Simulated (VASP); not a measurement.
Li2B: single point with PBE

Crystal: Li2B.

```
Li B
1.0
    -4.14577    4.14577    1.05086
     4.14577   -4.14577    1.05086
     4.14577    4.14577   -1.05086
Li B
4 2
Direct
  0.37500 0.62500 0.75000
  0.37500 0.12500 0.75000
  0.37500 0.62500 0.25000
  0.87500 0.62500 0.25000
  0.00000 0.00000 0.00000
  0.75000 0.25000 0.50000
```

The cell was generated, and may not be a known phase.

```
Program             : VASP 6.6.1
Task                : single point
Functional          : PBE
Potentials or basis : VASP PAW PBE potentials, release 64 (Li_sv, B)
Cutoff              : 520 eV
k mesh              : 18 × 18 × 18
Occupations         : gaussian, width 0.1 eV
Spin                : no spin polarisation
```

- Band gap on the k mesh: zero (bands 9 and 10 overlap by 4.15 eV)

Levels at points of the mesh, in eV from the Fermi level:
| k point | band 7 | band 8 | band 9 | band 10 | band 11 | band 12 | band 13 | band 14 |
| --- | --- | --- | --- | --- | --- | --- | --- | --- |
| (0.00, 0.00, 0.00) | -2.43 | -2.43 | -2.38 | -2.38 | -1.16 | 1.21 | 6.85 | 6.85 |
| (0.50, 0.00, 0.00) | -1.88 | -1.04 | 0.86 | 2.15 | 2.17 | 3.72 | 6.48 | 6.75 |
| (0.50, 0.50, 0.00) | -3.04 | -3.04 | -2.40 | -2.40 | 1.53 | 1.53 | 5.27 | 5.27 |
| (0.50, 0.50, 0.50) | -3.62 | -3.62 | -1.93 | -1.93 | 3.42 | 3.42 | 3.75 | 3.75 |

It took 10 min on 1 thread of Intel(R) Xeon(R) 6975P-C (Granite Rapids), on a shared host, peak memory 0.67 GiB.
